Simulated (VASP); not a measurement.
Write the native input for VASP 6.6.1 that does the following.

| Quantity | Value |
| --- | --- |
| Task | relaxation of cell and atoms |
| Functional | PBE |
| Potentials or basis | VASP PAW PBE potentials, release 64 (Be) |
| Cutoff | 600 eV |
| k mesh | 21 × 21 × 21 |
| Occupations | fermi-dirac, width 0.08 eV |
| Spin | no spin polarisation |
| Target pressure | 11 GPa |
| Dipole correction | no |
| Further INCAR settings | ALGO = Normal; EDIFF = 1e-06; IBRION = 2; EDIFFG = -0.005; NSW = 60; ISIF = 3 |

The structure of Be lies in POSCAR:

```
Be
1.0
   -1.8922110219      1.8922110219      1.0407160620
    1.8922110219     -1.8922110219      1.0407160620
    1.8922110219      1.8922110219     -1.0407160620
Be
2
Direct
   -0.3750000000     -0.1250000000     -0.2500000000
    0.3750000000      0.1250000000      0.2500000000
```

These files were run (other wordings do the same):

INCAR

```
PREC = Accurate ; ENCUT = 600
EDIFF = 1E-6 ; ISMEAR = -1
SIGMA = 0.08 ; LREAL = False
LASPH = True ; NELM = 100
ALGO = Normal ; ISIF = 3
LWAVE = False ; LCHARG = False
GGA = PE ; IBRION = 2
NSW = 60 ; EDIFFG = -0.005
PSTRESS = 110.0
```

KPOINTS

```
regular mesh
0
Gamma
  21 21 21
```

Potentials or basis: VASP PAW PBE potentials, release 64 (Be).

Command:

```console
$ cat potpaw_PBE.64/Be/POTCAR > POTCAR
$ mpirun -np 1 vasp_std > vasp.out
```

It gave:

| Property | Result |
| --- | --- |
| Relaxed volume | 8.42 Å³/atom |
| Relaxed cell | a = 3.040 Å, b = 3.040 Å, c = 3.040 Å, α = 96.59°, β = 96.59°, γ = 140.41° |
| Space group after relaxing (to 0.1 Å) | I4_1/amd (No. 141) |
| Energy change on relaxing (the run minimises the enthalpy) | -138.2 meV/atom |
| Ionic steps | 11 |
| Pressure after relaxing | 11.0 GPa |
| Band gap on the k mesh | zero (bands 2 and 3 overlap by 5.44 eV) |

Caveat: the cell is relaxed towards a set pressure, so the run minimises the enthalpy, not the energy.

It took 5.3 min on 1 thread of Oxide Virtual Turin-like Processor (shared host), peak memory 0.16 GiB.
